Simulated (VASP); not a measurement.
# AlTlCl3 (R-3c) in VASP: notebook

Runs on AlTlCl3. Level: PBE. Tasks: single point.

Everything below comes from runs of VASP 6.6.1. Logs are shortened: lines on timing, memory, paths and dates and some standing lists are left out, and cuts for length are marked.

### Step 1. The cell of the first run

Symmetry: R-3c, No. 167, trigonal system. Conventional cell: a = 6.773 Å, b = 6.773 Å, c = 16.590 Å, α = 90.00°, β = 90.00°, γ = 120.00°. Al (site symmetry -3) has 6 Cl at 2.43 Å within 3.2 Å. Within 3.9 Å of Tl (site symmetry 32) lie 12 Cl at 2.99 to 3.78 Å. Within 3.2 Å of Cl (site symmetry 2) lie 2 Al at 2.43 Å and 1 Tl at 2.99 Å.

### Step 2. Single point, PBE

Contents of INCAR:

```
ALGO = Normal ; EDIFF = 1E-6
ENCUT = 520 ; GGA = PE
ISIF = 2 ; ISMEAR = 0
LASPH = True ; LCHARG = False
LREAL = False ; LWAVE = False
NBANDS = 48 ; NELM = 80
PREC = Accurate ; SIGMA = 0.1
```

Contents of KPOINTS:

```
k-points
0
Gamma
  4 4 4
```

Contents of POSCAR:

```
AlTlCl3
1.0
    3.3863197500      1.9550926200      5.5298369900
   -3.3863197500      1.9550926200      5.5298369900
    0.0000000000     -3.9101852400      5.5298369900
Al Tl Cl
2 2 6
Direct
    0.5000000000      0.5000000000      0.5000000000
    0.0000000000      0.0000000000      0.0000000000
    0.7500000000      0.7500000000      0.7500000000
    0.2500000000      0.2500000000      0.2500000000
    0.8079989400      0.2500000000      0.6920010600
    0.6920010600      0.8079989400      0.2500000000
    0.2500000000      0.6920010600      0.8079989400
    0.1920010600      0.7500000000      0.3079989400
    0.3079989400      0.1920010600      0.7500000000
    0.7500000000      0.3079989400      0.1920010600
```

Potentials or basis: VASP PAW PBE potentials, release 64 (Al, Tl_d, Cl).

Command:

```
$ cat potpaw_PBE.64/Al/POTCAR potpaw_PBE.64/Tl_d/POTCAR potpaw_PBE.64/Cl/POTCAR > POTCAR
$ mpirun -np 1 vasp_std > vasp.out
```

OUTCAR:

```text
EDIFF = 1E-6
   ENCUT = 520
   GGA = PE
   ISIF = 2
   ISMEAR = 0
   LASPH = True
   LREAL = False
   NELM = 80
   PREC = Accurate

 ion  position               nearest neighbor table
   1  0.500  0.500  0.500-   5 2.43   8 2.43   7 2.43  10 2.43   9 2.43   6 2.43
   2  0.000  0.000  0.000-   7 2.43  10 2.43   8 2.43   5 2.43   9 2.43   6 2.43
   3  0.750  0.750  0.750-   9 2.99   8 2.99  10 2.99
   4  0.250  0.250  0.250-   6 2.99   5 2.99   7 2.99
   5  0.808  0.250  0.692-   1 2.43   2 2.43   4 2.99
   6  0.692  0.808  0.250-   1 2.43   2 2.43   4 2.99
   7  0.250  0.692  0.808-   2 2.43   1 2.43   4 2.99
   8  0.192  0.750  0.308-   1 2.43   2 2.43   3 2.99
   9  0.308  0.192  0.750-   1 2.43   2 2.43   3 2.99
  10  0.750  0.308  0.192-   2 2.43   1 2.43   3 2.99

  LATTYP: Found a face centered cubic cell.
 ALAT       =     9.5779586278

  Lattice vectors:

 A1 = (   3.3863197500,   1.9550926200,   5.5298369900)
 A2 = (  -3.3863197500,   1.9550926200,   5.5298369900)
 A3 = (   0.0000000000,  -3.9101852400,   5.5298369900)

Analysis of symmetry for initial positions (statically):
=====================================================================
 Subroutine PRICEL returns:
 Original cell was already a primitive cell.

 Routine SETGRP: Setting up the symmetry group for a
 face centered cubic supercell.

 Subroutine GETGRP returns: Found 12 space group operations
 (whereof  6 operations were pure point group operations)
 out of a pool of 48 trial point group operations.

The static configuration has the point symmetry S_6 .
 The point group associated with its full space group is D_3d.

Analysis of symmetry for dynamics (positions and initial velocities):
=====================================================================
 Subroutine PRICEL returns:
 Original cell was already a primitive cell.

 Routine SETGRP: Setting up the symmetry group for a
 face centered cubic supercell.

 Subroutine GETGRP returns: Found 12 space group operations
 (whereof  6 operations were pure point group operations)
 out of a pool of 48 trial point group operations.

The dynamic configuration has the point symmetry S_6 .
 The point group associated with its full space group is D_3d.

 Subroutine INISYM returns: Found 12 space group operations
 (whereof  6 operations are pure point group operations),
 and found     1 'primitive' translations

----------------------------------------------------------------------------------------

                                     Primitive cell

  volume of cell :     219.6640

  direct lattice vectors                    reciprocal lattice vectors
     3.386319750  1.955092620  5.529836990     0.147652920  0.085247453  0.060279052
    -3.386319750  1.955092620  5.529836990    -0.147652920  0.085247453  0.060279052
     0.000000000 -3.910185240  5.529836990     0.000000000 -0.170494906  0.060279052

  length of vectors
     6.772639496  6.772639496  6.772639496     0.180837157  0.180837157  0.180837157

  position of ions in fractional coordinates (direct lattice)
     0.500000000  0.500000000  0.500000000
     0.000000000  0.000000000  0.000000000
     0.750000000  0.750000000  0.750000000
     0.250000000  0.250000000  0.250000000
     0.807998940  0.250000000  0.692001060
     0.692001060  0.807998940  0.250000000
     0.250000000  0.692001060  0.807998940
     0.192001060  0.750000000  0.307998940
     0.307998940  0.192001060  0.750000000
     0.750000000  0.307998940  0.192001060

  ion indices of the primitive-cell ions
   primitive index   ion index
                 1           1
                 2           2
                 3           3
                 4           4
                 5           5
                 6           6
                 7           7
                 8           8
                 9           9
                10          10

----------------------------------------------------------------------------------------

 KPOINTS: k-points

Automatic generation of k-mesh.
 Grid dimensions read from file:
 generate k-points for:    4    4    4

 Generating k-lattice:

  Cartesian coordinates                     Fractional coordinates (reciprocal lattice)
     0.036913230  0.021311863  0.015069763     0.250000000 -0.000000000  0.000000000
    -0.036913230  0.021311863  0.015069763    -0.000000000  0.250000000  0.000000000
     0.000000000 -0.042623727  0.015069763     0.000000000  0.000000000  0.250000000

  Length of vectors
     0.045209289  0.045209289  0.045209289

  Shift w.r.t. Gamma in fractional coordinates (k-lattice)
     0.000000000  0.000000000  0.000000000

 Subroutine IBZKPT returns following result:
 ===========================================

 Found     13 irreducible k-points:

 Following reciprocal coordinates:
            Coordinates               Weight
  0.000000  0.000000  0.000000      1.000000
  0.250000 -0.000000  0.000000      6.000000
  0.250000  0.250000  0.250000      2.000000
  0.500000 -0.000000  0.000000      3.000000
  0.500000  0.500000  0.500000      1.000000
  0.250000  0.250000  0.000000      6.000000
  0.500000  0.250000  0.000000     12.000000
  0.250000  0.250000 -0.250000      6.000000
  0.500000  0.250000  0.500000      6.000000
 -0.250000  0.250000  0.000000      6.000000
  0.250000  0.250000  0.500000      6.000000
  0.500000  0.500000  0.000000      3.000000
 -0.250000  0.500000  0.250000      6.000000
   k-points           NKPTS =     13   k-points in BZ     NKDIM =     13   number of bands    NBANDS=     48
   number of dos      NEDOS =    301   number of ions     NIONS =     10
   total plane-waves  NPLWV = 125000
   dimension x,y,z NGX =    50 NGY =   50 NGZ =   50
   dimension x,y,z NGXF=   100 NGYF=  100 NGZF=  100
   ions per type =               2   2   6
   NGX,Y,Z   is equivalent  to a cutoff of  12.27, 12.27, 12.27 a.u.
   NGXF,Y,Z  is equivalent  to a cutoff of  24.55, 24.55, 24.55 a.u.
 SYSTEM =  unknown system
   PREC   = accura    normal or accurate (medium, high low for compatibility)
   ISTART =      0    job   : 0-new  1-cont  2-samecut
   ICHARG =      2    charge: 1-file 2-atom 10-const
   ISPIN  =      1    spin polarized calculation?
   LNONCOLLINEAR =      F non collinear calculations
   LSORBIT =      F    spin-orbit coupling
   LASPH  =      T    aspherical Exc in radial PAW
   ENCUT  =  520.0 eV  38.22 Ry    6.18 a.u.  12.59 12.59 12.59*2*pi/ulx,y,z
   NELM   =     80;   NELMIN=  2; NELMDL= -5     # of ELM steps
   EDIFF  = 0.1E-05   stopping-criterion for ELM
   LREAL  =      F    real-space projection
[... 7 lines left out ...]
   TEBEG  =    0.0;   TEEND  =   0.0 temperature during run
   PSTRESS=    0.0 pullay stress
   NELECT =      74.0000    total number of electrons
   NUPDOWN=      -1.0000    fix difference up-down
   EMIN   =  10.00;   EMAX   =-10.00  energy-range for DOS
   EFERMI =   0.00;   METHOD = LEGACY
   ISMEAR =     0;   SIGMA  =   0.10  broadening in eV -4-tet -1-fermi 0-gaus
   EFERMI_NEDOS =   21; number of points for ismear=-14 and -15
   IALGO  =     38    algorithm
   IMIX   =      4    mixing-type and parameters
     AMIX     =   0.40;   BMIX     =  1.00
     AMIX_MAG =   1.60;   BMIX_MAG =  1.00
  volume/ion in A,a.u.               =      21.97       148.24
  Fermi-wavevector in a.u.,A,eV,Ry     =   1.139110  2.152606 17.654543  1.297572
  Thomas-Fermi vector in A             =   2.275814
   LORBIT       =      0    0 simple, 1 ext, 2 COOP (PROOUT), +10 PAW based schemes
   GGA     = PE    functional components
   LHFCALC =     F    Hartree Fock is set to
   AEXX    =    0.0000 exact exchange contribution
   IVDW    =     0    specifies the selected vdW correction
   LEPSILON=     F    determine dielectric tensor
   LRPA    =     F    only Hartree local field effects (RPA)
 non-spin polarized calculation
 Gauss-broadening in eV      SIGMA  =   0.10
  energy-cutoff  :      520.00
  volume of cell :      219.66
 maximum number of plane-waves:      5961
   NGX = 25   NGY = 25   NGZ = 25

 number of electron      73.9999992 magnetization

 Free energy of the ion-electron system (eV)
  ---------------------------------------------------
  ext. energy  EPLUGINS =         0.00000000
  ---------------------------------------------------
  free energy    TOTEN  =       -31.96640096 eV

  energy without entropy =      -31.95977314  energy(sigma->0) =      -31.96308705

 E-fermi :   7.0268     XC(G=0):  -9.4858

 val. band max:        6.6444252490   @ k =   0.5000   0.5000   0.5000
 cond. band min:       7.0951814591   @ k =  -0.2500   0.5000   0.2500
 fundamental gap:      0.4507562101
 Fermi energy:         7.0267657542

 k-point     1 :       0.0000    0.0000    0.0000
  band No.  band energies     occupation
      1     -11.7852      2.00000
      2     -10.9118      2.00000
      3     -10.9118      2.00000
      4     -10.8602      2.00000
      5     -10.5491      2.00000
      6     -10.5491      2.00000
[... 40 lines left out ...]
     47      10.8064      0.00000
     48      11.0393      0.00000

 k-point     2 :       0.2500   -0.0000    0.0000
  band No.  band energies     occupation
      1     -11.6690      2.00000
      2     -11.0504      2.00000
      3     -10.8641      2.00000
      4     -10.8208      2.00000
      5     -10.6079      2.00000
      6     -10.5974      2.00000
[... 40 lines left out ...]
     47      11.1118      0.00000
     48      11.1271      0.00000

 k-point     3 :       0.2500    0.2500    0.2500
  band No.  band energies     occupation
      1     -11.6661      2.00000
      2     -11.0157      2.00000
      3     -10.8621      2.00000
      4     -10.8621      2.00000
      5     -10.6059      2.00000
      6     -10.6059      2.00000
[... 40 lines left out ...]
     47      11.3429      0.00000
     48      11.3580      0.00000

 k-point     4 :       0.5000   -0.0000    0.0000
  band No.  band energies     occupation
      1     -11.3728      2.00000
      2     -11.3728      2.00000
      3     -10.7447      2.00000
      4     -10.7447      2.00000
      5     -10.7083      2.00000
      6     -10.7083      2.00000
[... 397 lines left out ...]
     47      11.3837      0.00000
     48      11.5000      0.00000

 k-point    12 :       0.5000    0.5000    0.0000
  band No.  band energies     occupation
      1     -11.3827      2.00000
      2     -10.9759      2.00000
      3     -10.9718      2.00000
      4     -10.9344      2.00000
      5     -10.8970      2.00000
      6     -10.5255      2.00000
[... 40 lines left out ...]
     47      10.4900      0.00000
     48      10.9804      0.00000

 k-point    13 :      -0.2500    0.5000    0.2500
  band No.  band energies     occupation
      1     -11.2557      2.00000
      2     -11.2557      2.00000
      3     -10.9439      2.00000
      4     -10.9439      2.00000
      5     -10.6439      2.00000
      6     -10.6439      2.00000
[... 40 lines left out ...]
     47      11.3437      0.00000
     48      11.3959      0.00000

------------------------ aborting loop because EDIFF is reached ----------------------------------------

  FORCE on cell =-STRESS in cart. coord.  units (eV):
  Direction    XX          YY          ZZ          XY          YZ          ZX
  --------------------------------------------------------------------------------------
  -------------------------------------------------------------------------------------
  Total       11.9173762     11.9173763      9.8669899     -0.0000000     -0.0000000      0.0000000
  in kB       86.9225290     86.9225291     71.9674950     -0.0000000     -0.0000000      0.0000000
  external PRESSURE =      81.9375177 kB  Pullay stress =       0.0000000 kB

 VOLUME and BASIS-vectors are now :
 -----------------------------------------------------------------------------
  energy-cutoff  :      520.00
  volume of cell :      219.66
      direct lattice vectors                 reciprocal lattice vectors
     3.386319750  1.955092620  5.529836990     0.147652920  0.085247453  0.060279052
    -3.386319750  1.955092620  5.529836990    -0.147652920  0.085247453  0.060279052
     0.000000000 -3.910185240  5.529836990     0.000000000 -0.170494906  0.060279052

 POSITION                                       TOTAL-FORCE (eV/Angst)
 -----------------------------------------------------------------------------------
      0.00000      0.00000      8.29476         0.000000      0.000000     -0.000000
      0.00000      0.00000      0.00000         0.000000      0.000000     -0.000000
      0.00000      0.00000     12.44213         0.000000      0.000000     -0.000000
      0.00000      0.00000      4.14738         0.000000      0.000000     -0.000000
      1.88956     -0.63737      9.67721        -0.144480     -0.250246     -0.000000
     -0.39281      1.95509      9.67721         0.288959      0.000000      0.000000
     -1.49676     -1.31773      9.67721        -0.144480      0.250246     -0.000000
     -1.88956      0.63737      6.91230         0.144480      0.250246     -0.000000
      0.39281     -1.95509      6.91230        -0.288959      0.000000     -0.000000
      1.49676      1.31773      6.91230         0.144480     -0.250246     -0.000000
 -----------------------------------------------------------------------------------
    total drift:                                0.000000     -0.000000     -0.000000

  FREE ENERGIE OF THE ION-ELECTRON SYSTEM (eV)
  ---------------------------------------------------
  free  energy   TOTEN  =       -31.9664009632 eV

  energy  without entropy=      -31.9597731355  energy(sigma->0) =      -31.96308705
```

Run time: 1.9 min. Hardware: 1 thread of AMD EPYC 9R14 (Zen 4), shared host; peak memory 0.37 GiB.

Results:

| Item | Value |
| --- | --- |
| Free energy | -31.9664 eV |
| Pressure | 8.2 GPa |
| Largest force | 0.289 eV/Å |
| Band gap on the k mesh | zero (bands 37 and 38 overlap by 0.56 eV) |

Forces on the atoms (eV/Å):
```
Al   0.000  0.000  0.000
Al   0.000  0.000  0.000
Tl   0.000  0.000  0.000
Tl   0.000  0.000  0.000
Cl  -0.144 -0.250  0.000
Cl   0.289  0.000  0.000
Cl  -0.144  0.250  0.000
Cl   0.144  0.250  0.000
Cl  -0.289  0.000  0.000
Cl   0.144 -0.250  0.000
```

Levels at points of the mesh, in eV from the Fermi level:
```tsv
k point	band 35	band 36	band 37	band 38	band 39	band 40
(0.00, 0.00, 0.00)	-4.63	-4.63	-2.39	1.49	1.49	1.59
(0.50, 0.00, 0.00)	-4.31	-4.31	-0.49	-0.49	0.73	0.73
(0.50, 0.50, 0.50)	-4.00	-4.00	-0.38	-0.38	0.53	0.53
(0.50, 0.50, 0.00)	-4.36	-3.98	-0.43	0.44	1.07	1.31
```

Caveat: the cell stands under pressure; spin-orbit coupling is left out, which moves the levels of the heavy elements.

### Step 3. Single point, PBE

This run uses another cell than the first one, of 26.34 Å³/atom.

Contents of INCAR:

```
PREC = Accurate
ENCUT = 520
EDIFF = 1E-7
ISMEAR = 0
SIGMA = 0.1
LREAL = False
LASPH = True
NELM = 100
ALGO = Normal
ISIF = 2
LWAVE = False
LCHARG = False
GGA = PE
NBANDS = 48
```

Contents of KPOINTS:

```
Automatic mesh
0
Gamma
  4 4 4
```

Contents of POSCAR:

```
AlTlCl3
1.0
    3.5988679163      2.0778073602      5.8715239004
   -3.5988679163      2.0778073602      5.8715239004
    0.0000000000     -4.1556147205      5.8715239004
Al Tl Cl
2 2 6
Direct
    0.5000000000      0.5000000000      0.5000000000
    0.0000000000      0.0000000000      0.0000000000
    0.7500000000      0.7500000000      0.7500000000
    0.2500000000      0.2500000000      0.2500000000
    0.7673770032      0.2500000000      0.7326229968
    0.7326229968      0.7673770032      0.2500000000
    0.2500000000      0.7326229968      0.7673770032
    0.2326229968      0.7500000000      0.2673770032
    0.2673770032      0.2326229968      0.7500000000
    0.7500000000      0.2673770032      0.2326229968
```

Potentials or basis: VASP PAW PBE potentials, release 64 (Al, Tl_d, Cl).

Command:

```
$ cat potpaw_PBE.64/Al/POTCAR potpaw_PBE.64/Tl_d/POTCAR potpaw_PBE.64/Cl/POTCAR > POTCAR
$ mpirun -np 1 vasp_std > vasp.out
```

Wall time 3 min (1 thread of AMD EPYC 9R14 (Zen 4), shared host); peak memory 0.42 GiB.

The run converged. Its results:

| Quantity | Value |
| --- | --- |
| Free energy | -33.0661 eV |
| Pressure | -0.1 GPa |
| Largest force | 0.007 eV/Å |
| Band gap on the k mesh | zero (bands 37 and 38 overlap by 0.64 eV) |

Forces on the atoms (eV/Å):
```
Al   0.000  0.000  0.000
Al   0.000  0.000  0.000
Tl   0.000  0.000  0.000
Tl   0.000  0.000  0.000
Cl  -0.004 -0.006  0.000
Cl   0.007  0.000  0.000
Cl  -0.004  0.006  0.000
Cl   0.004  0.006  0.000
Cl  -0.007  0.000  0.000
Cl   0.004 -0.006  0.000
```

Levels at points of the mesh, in eV from the Fermi level:
```tsv
k point	band 34	band 35	band 36	band 37	band 38	band 39	band 40	band 41
(0.00, 0.00, 0.00)	-3.87	-3.80	-3.80	-2.89	1.73	1.73	1.73	2.57
(0.50, 0.00, 0.00)	-4.17	-4.13	-4.13	-0.57	-0.57	0.94	0.94	2.14
(0.50, 0.50, 0.00)	-4.32	-4.05	-3.80	-0.49	0.51	1.29	1.38	1.60
(0.50, 0.50, 0.50)	-4.18	-4.07	-4.07	-0.55	-0.55	0.92	0.92	2.21
```

Caveat: spin-orbit coupling is left out, which moves the levels of the heavy elements.

The gap in the log of VASP goes by the Fermi energy; the results here count the filled bands.